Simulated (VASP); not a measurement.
# In2BAs3 (P-4m2) in VASP: notebook

The runs below take In2BAs3 through single point, with PBE.

Program: VASP 6.6.1. These are calculated values, not measurements. Logs are shortened: lines on timing, memory, paths and dates and some standing lists are left out, and cuts for length are marked.

### Step 1. The cell of the first run

It takes space group P-4m2 (No. 115, tetragonal). The conventional cell has a = 3.232 Å, b = 3.232 Å, c = 12.318 Å, α = 90.00°, β = 90.00°, γ = 90.00°. Within 4.2 Å of In (site symmetry 2mm) lie 2 B at 3.09 Å and 7 As at 3.09 to 4.17 Å and 4 In at 3.23 Å. B (site symmetry -4m2) has 4 As at 2.29 Å and 4 In at 3.09 Å within 3.1 Å. As (site symmetry 2mm) has 8 As at 2.62 to 3.23 Å within 3.5 Å. As (site symmetry -4m2) has 4 B at 2.29 Å and 4 In at 3.09 Å within 3.1 Å.

The cell was generated, and may not be a known phase.

### Step 2. Single point, PBE

Input file INCAR:

```
  ALGO = Normal
  EDIFF = 1E-6
  ENCUT = 520
  GGA = PE
  ISIF = 2
  ISMEAR = 0
  LASPH = T
  LCHARG = T
  LELF = T
  LREAL = F
  LVHAR = T
  LWAVE = F
  NBANDS = 31
  NELM = 100
  PREC = Accurate
  SIGMA = 0.1
```

Input file KPOINTS:

```
k-points
0
Gamma
  12 12 4
```

Input file POSCAR:

```
In2BAs3
1.0
    3.2321804694      0.0000000000      0.0000000000
    0.0000000000      3.2321804694      0.0000000000
    0.0000000000      0.0000000000     12.3184521940
In B As
2 1 3
Direct
    0.5000000000      0.0000000000      0.7864624704
    0.0000000000      0.5000000000      0.2135375296
    0.5000000000      0.5000000000      0.0000000000
    0.5000000000      0.0000000000      0.4477031045
    0.0000000000      0.5000000000      0.5522968955
    0.0000000000      0.0000000000      0.0000000000
```

Potentials or basis: VASP PAW PBE potentials, release 64 (In_d, B, As).

Command:

```sh
> cat potpaw_PBE.64/In_d/POTCAR potpaw_PBE.64/B/POTCAR potpaw_PBE.64/As/POTCAR > POTCAR
> mpirun -np 1 vasp_std > vasp.out
```

OUTCAR:

```text
EDIFF = 1E-6
   ENCUT = 520
   GGA = PE
   ISIF = 2
   ISMEAR = 0
   LASPH = T
   LREAL = F
   NELM = 100
   PREC = Accurate

 ion  position               nearest neighbor table
   1  0.500  0.000  0.786-   3 3.09   6 3.09   3 3.09   6 3.09
   2  0.000  0.500  0.214-   3 3.09   6 3.09   6 3.09   3 3.09
   3  0.500  0.500  0.000-   6 2.29   6 2.29   6 2.29   6 2.29   2 3.09   2 3.09   1 3.09   1 3.09

   4  0.500  0.000  0.448-   5 2.62   5 2.62   5 2.62   5 2.62
   5  0.000  0.500  0.552-   4 2.62   4 2.62   4 2.62   4 2.62
   6  0.000  0.000  0.000-   3 2.29   3 2.29   3 2.29   3 2.29   2 3.09   1 3.09   1 3.09   2 3.09

  LATTYP: Found a simple tetragonal cell.
 ALAT       =     3.2321804694
 C/A-ratio  =     3.8111894774

  Lattice vectors:

 A1 = (   3.2321804694,   0.0000000000,   0.0000000000)
 A2 = (   0.0000000000,   3.2321804694,   0.0000000000)
 A3 = (   0.0000000000,   0.0000000000,  12.3184521940)

Analysis of symmetry for initial positions (statically):
=====================================================================
 Subroutine PRICEL returns:
 Original cell was already a primitive cell.

 Routine SETGRP: Setting up the symmetry group for a
 simple tetragonal supercell.

 Subroutine GETGRP returns: Found  8 space group operations
 (whereof  8 operations were pure point group operations)
 out of a pool of 16 trial point group operations.

The static configuration has the point symmetry D_2d.

Analysis of symmetry for dynamics (positions and initial velocities):
=====================================================================
 Subroutine PRICEL returns:
 Original cell was already a primitive cell.

 Routine SETGRP: Setting up the symmetry group for a
 simple tetragonal supercell.

 Subroutine GETGRP returns: Found  8 space group operations
 (whereof  8 operations were pure point group operations)
 out of a pool of 16 trial point group operations.

The dynamic configuration has the point symmetry D_2d.

 Subroutine INISYM returns: Found  8 space group operations
 (whereof  8 operations are pure point group operations),
 and found     1 'primitive' translations

----------------------------------------------------------------------------------------

                                     Primitive cell

  volume of cell :     128.6908

  direct lattice vectors                    reciprocal lattice vectors
     3.232180469  0.000000000  0.000000000     0.309388665  0.000000000  0.000000000
     0.000000000  3.232180469  0.000000000     0.000000000  0.309388665  0.000000000
     0.000000000  0.000000000 12.318452194     0.000000000  0.000000000  0.081179030

  length of vectors
     3.232180469  3.232180469 12.318452194     0.309388665  0.309388665  0.081179030

  position of ions in fractional coordinates (direct lattice)
     0.500000000  0.000000000  0.786462470
     0.000000000  0.500000000  0.213537530
     0.500000000  0.500000000  0.000000000
     0.500000000  0.000000000  0.447703105
     0.000000000  0.500000000  0.552296895
     0.000000000  0.000000000  0.000000000

  ion indices of the primitive-cell ions
   primitive index   ion index
                 1           1
                 2           2
                 3           3
                 4           4
                 5           5
                 6           6

----------------------------------------------------------------------------------------

 KPOINTS: k-points

Automatic generation of k-mesh.
 Grid dimensions read from file:
 generate k-points for:   12   12    4

 Generating k-lattice:

  Cartesian coordinates                     Fractional coordinates (reciprocal lattice)
     0.025782389  0.000000000  0.000000000     0.083333333  0.000000000  0.000000000
     0.000000000  0.025782389  0.000000000     0.000000000  0.083333333  0.000000000
     0.000000000  0.000000000  0.020294757     0.000000000  0.000000000  0.250000000

  Length of vectors
     0.025782389  0.025782389  0.020294757

  Shift w.r.t. Gamma in fractional coordinates (k-lattice)
     0.000000000  0.000000000  0.000000000

 Subroutine IBZKPT returns following result:
 ===========================================

 Found     84 irreducible k-points:

 Following reciprocal coordinates:
            Coordinates               Weight
  0.000000  0.000000  0.000000      1.000000
  0.083333  0.000000  0.000000      4.000000
  0.166667  0.000000  0.000000      4.000000
  0.250000  0.000000  0.000000      4.000000
  0.333333  0.000000  0.000000      4.000000
  0.416667  0.000000  0.000000      4.000000
[... 16 lines left out ...]
  0.333333  0.333333  0.000000      4.000000
  0.416667  0.333333  0.000000      8.000000
 [... further k-points ...]
   k-points           NKPTS =     84   k-points in BZ     NKDIM =     84   number of bands    NBANDS=     31
   number of dos      NEDOS =    301   number of ions     NIONS =      6
   total plane-waves  NPLWV =  55296
   dimension x,y,z NGX =    24 NGY =   24 NGZ =   96
   dimension x,y,z NGXF=    48 NGYF=   48 NGZF=  192
   ions per type =               2   1   3
   NGX,Y,Z   is equivalent  to a cutoff of  12.34, 12.34, 12.96 a.u.
   NGXF,Y,Z  is equivalent  to a cutoff of  24.69, 24.69, 25.91 a.u.
 SYSTEM =  unknown system
   PREC   = accura    normal or accurate (medium, high low for compatibility)
   ISTART =      0    job   : 0-new  1-cont  2-samecut
   ICHARG =      2    charge: 1-file 2-atom 10-const
   ISPIN  =      1    spin polarized calculation?
   LNONCOLLINEAR =      F non collinear calculations
   LSORBIT =      F    spin-orbit coupling
   LASPH  =      T    aspherical Exc in radial PAW
   ENCUT  =  520.0 eV  38.22 Ry    6.18 a.u.   6.01  6.01 22.90*2*pi/ulx,y,z
   NELM   =    100;   NELMIN=  2; NELMDL= -5     # of ELM steps
   EDIFF  = 0.1E-05   stopping-criterion for ELM
   LREAL  =      F    real-space projection
   EDIFFG = 0.1E-04   stopping-criterion for IOM
   NSW    =      0    number of steps for IOM
   IBRION =     -1    ionic relax: 0-MD 1-quasi-New 2-CG
   NFREE  =      0    steps in history (QN), initial steepest desc. (CG)
   ISIF   =      2    stress and relaxation
   ISYM   =      2    0-nonsym 1-usesym 2-fastsym
   POTIM  = 0.5000    time-step for ionic-motion
   TEBEG  =    0.0;   TEEND  =   0.0 temperature during run
   PSTRESS=    0.0 pullay stress
   NELECT =      44.0000    total number of electrons
   NUPDOWN=      -1.0000    fix difference up-down
   EMIN   =  10.00;   EMAX   =-10.00  energy-range for DOS
   EFERMI =   0.00;   METHOD = LEGACY
   ISMEAR =     0;   SIGMA  =   0.10  broadening in eV -4-tet -1-fermi 0-gaus
   EFERMI_NEDOS =   21; number of points for ismear=-14 and -15
   IALGO  =     38    algorithm
   IMIX   =      4    mixing-type and parameters
     AMIX     =   0.40;   BMIX     =  1.00
     AMIX_MAG =   1.60;   BMIX_MAG =  1.00
  volume/ion in A,a.u.               =      21.45       144.74
  Fermi-wavevector in a.u.,A,eV,Ry     =   1.144748  2.163260 17.829731  1.310448
  Thomas-Fermi vector in A             =   2.281439
   LORBIT       =      0    0 simple, 1 ext, 2 COOP (PROOUT), +10 PAW based schemes
   GGA     = PE    functional components
   LHFCALC =     F    Hartree Fock is set to
   AEXX    =    0.0000 exact exchange contribution
   IVDW    =     0    specifies the selected vdW correction
   LEPSILON=     F    determine dielectric tensor
   LRPA    =     F    only Hartree local field effects (RPA)
 non-spin polarized calculation
 Gauss-broadening in eV      SIGMA  =   0.10
  energy-cutoff  :      520.00
  volume of cell :      128.69
 maximum number of plane-waves:      3504
   NGX = 13   NGY = 13   NGZ = 45

 number of electron      44.0000004 magnetization

 Free energy of the ion-electron system (eV)
  ---------------------------------------------------
  ext. energy  EPLUGINS =         0.00000000
  ---------------------------------------------------
  free energy    TOTEN  =       -23.14477865 eV

  energy without entropy =      -23.13659401  energy(sigma->0) =      -23.14068633

 E-fermi :   5.7748     XC(G=0): -10.0548

 val. band max:        5.7510984630   @ k =   0.0000   0.0000   0.5000
 cond. band min:       5.8026387259   @ k =   0.5000   0.0000   0.5000
 fundamental gap:      0.0515402628
 Fermi energy:         5.7747986882

 k-point     1 :       0.0000    0.0000    0.0000
  band No.  band energies     occupation
      1      -8.9247      2.00000
      2      -8.8571      2.00000
      3      -8.8542      2.00000
      4      -8.7463      2.00000
      5      -8.6890      2.00000
      6      -8.4863      2.00000
[... 23 lines left out ...]
     30      11.5621      0.00000
     31      12.9910      0.00000

 k-point     2 :       0.0833    0.0000    0.0000
  band No.  band energies     occupation
      1      -8.8570      2.00000
      2      -8.8392      2.00000
      3      -8.8345      2.00000
      4      -8.7095      2.00000
      5      -8.6797      2.00000
      6      -8.5003      2.00000
[... 23 lines left out ...]
     30      11.7854      0.00000
     31      12.3076      0.00000

 k-point     3 :       0.1667    0.0000    0.0000
  band No.  band energies     occupation
      1      -8.8059      2.00000
      2      -8.8017      2.00000
      3      -8.7322      2.00000
      4      -8.6470      2.00000
      5      -8.5691      2.00000
      6      -8.5182      2.00000
[... 23 lines left out ...]
     30      11.6779      0.00000
     31      12.7567      0.00000

 k-point     4 :       0.2500    0.0000    0.0000
  band No.  band energies     occupation
      1      -8.7766      2.00000
      2      -8.7655      2.00000
      3      -8.6432      2.00000
      4      -8.5908      2.00000
      5      -8.5810      2.00000
      6      -8.5551      2.00000
[... 635 lines left out ...]
     30      10.6352      0.00000
     31      10.6409      0.00000

 k-point    23 :       0.3333    0.3333    0.0000
  band No.  band energies     occupation
      1      -8.6284      2.00000
      2      -8.6188      2.00000
      3      -8.6181      2.00000
      4      -8.6027      2.00000
      5      -8.5751      2.00000
      6      -8.5708      2.00000
[... 23 lines left out ...]
     30       9.7147      0.00000
     31      10.1104      0.00000

 k-point    24 :       0.4167    0.3333    0.0000
  band No.  band energies     occupation
      1      -8.6504      2.00000
      2      -8.6484      2.00000
      3      -8.6455      2.00000
      4      -8.6061      2.00000
      5      -8.5997      2.00000
      6      -8.5681      2.00000
[... 23 lines left out ...]
     30       9.2381      0.00000
     31       9.8082      0.00000

 [... further k-points ...]

------------------------ aborting loop because EDIFF is reached ----------------------------------------

  FORCE on cell =-STRESS in cart. coord.  units (eV):
  Direction    XX          YY          ZZ          XY          YZ          ZX
  --------------------------------------------------------------------------------------
  -------------------------------------------------------------------------------------
  Total        0.0766139      0.0766139      0.0727173      0.0000000      0.0000000      0.0000000
  in kB        0.9538298      0.9538298      0.9053181      0.0000000      0.0000000      0.0000000
  external PRESSURE =       0.9376592 kB  Pullay stress =       0.0000000 kB

 VOLUME and BASIS-vectors are now :
 -----------------------------------------------------------------------------
  energy-cutoff  :      520.00
  volume of cell :      128.69
      direct lattice vectors                 reciprocal lattice vectors
     3.232180469  0.000000000  0.000000000     0.309388665  0.000000000  0.000000000
     0.000000000  3.232180469  0.000000000     0.000000000  0.309388665  0.000000000
     0.000000000  0.000000000 12.318452194     0.000000000  0.000000000  0.081179030

 POSITION                                       TOTAL-FORCE (eV/Angst)
 -----------------------------------------------------------------------------------
      1.61609      0.00000      9.68800         0.000000      0.000000     -0.003568
      0.00000      1.61609      2.63045         0.000000     -0.000000      0.003568
      1.61609      1.61609      0.00000         0.000000     -0.000000      0.000000
      1.61609      0.00000      5.51501         0.000000     -0.000000     -0.040706
      0.00000      1.61609      6.80344         0.000000     -0.000000      0.040706
      0.00000      0.00000      0.00000         0.000000      0.000000      0.000000
 -----------------------------------------------------------------------------------
    total drift:                                0.000000      0.000000      0.000000

  FREE ENERGIE OF THE ION-ELECTRON SYSTEM (eV)
  ---------------------------------------------------
  free  energy   TOTEN  =       -23.1447786468 eV

  energy  without entropy=      -23.1365940075  energy(sigma->0) =      -23.14068633
```

Wall time 2.7 min (1 thread of AMD EPYC 9R45 (Zen 5), shared host); peak memory 0.4 GiB.

What came out:

```
Free energy            : -23.1448 eV
Pressure               : 0.1 GPa
Largest force          : 0.041 eV/Å
Band gap on the k mesh : zero (bands 22 and 23 overlap by 3.41 eV)
```

Forces in eV/Å, atoms in the order of the input:
```
In   0.000  0.000 -0.004
In   0.000  0.000  0.004
B    0.000  0.000  0.000
As   0.000  0.000 -0.041
As   0.000  0.000  0.041
As   0.000  0.000  0.000
```

Caveat: spin-orbit coupling is left out, which moves the levels of the heavy elements.

### Step 3. Single point, PBE

Input file INCAR:

```
SYSTEM = In2BAs3
  ALGO = Normal
  EDIFF = 1E-7
  ENCUT = 520
  GGA = PE
  ISIF = 2
  ISMEAR = 1
  LASPH = .True.
  LCHARG = .True.
  LELF = .True.
  LREAL = .False.
  LVHAR = .True.
  LWAVE = .False.
  NBANDS = 31
  NELM = 80
  PREC = Accurate
  SIGMA = 0.1
```

Input file KPOINTS:

```
Automatic mesh
0
Gamma
  12 12 4
  0.5 0.5 0.5
```

POSCAR is that of step 2.

Potentials or basis: VASP PAW PBE potentials, release 64 (In_d, B, As).

Command:

```sh
> cat potpaw_PBE.64/In_d/POTCAR potpaw_PBE.64/B/POTCAR potpaw_PBE.64/As/POTCAR > POTCAR
> mpirun -np 1 vasp_std > vasp.out
```

It took 98 s on 1 thread of AMD EPYC 9R45 (Zen 5), shared host; peak memory 0.28 GiB.

It converged, with:

```yaml
Free_energy: -23.1111 eV
Pressure: 0.3 GPa
Largest_force: 0.143 eV/Å
Band_gap_on_the_k_mesh: zero (bands 22 and 23 overlap by 3.08 eV)
```

Forces on the atoms (eV/Å):
```
In   0.000  0.000 -0.143
In   0.000  0.000  0.143
B    0.000  0.000  0.000
As   0.000  0.000  0.010
As   0.000  0.000 -0.010
As   0.000  0.000  0.000
```

Stress tensor (GPa, compression positive):
```
0.14 0.00 0.00
0.00 0.14 0.00
0.00 0.00 0.52
```

Levels at points of the mesh, in eV from the Fermi level:
| k point | band 18 | band 19 | band 20 | band 21 | band 22 | band 23 | band 24 | band 25 | band 26 | band 27 |
| --- | --- | --- | --- | --- | --- | --- | --- | --- | --- | --- |
| (0.04, 0.04, 0.12) | -2.14 | -1.67 | -1.37 | -1.28 | 0.24 | 0.91 | 2.83 | 3.92 | 4.65 | 4.72 |

Caveat: spin-orbit coupling is left out, which moves the levels of the heavy elements.

The gap in the log of VASP goes by the Fermi energy; the results here count the filled bands.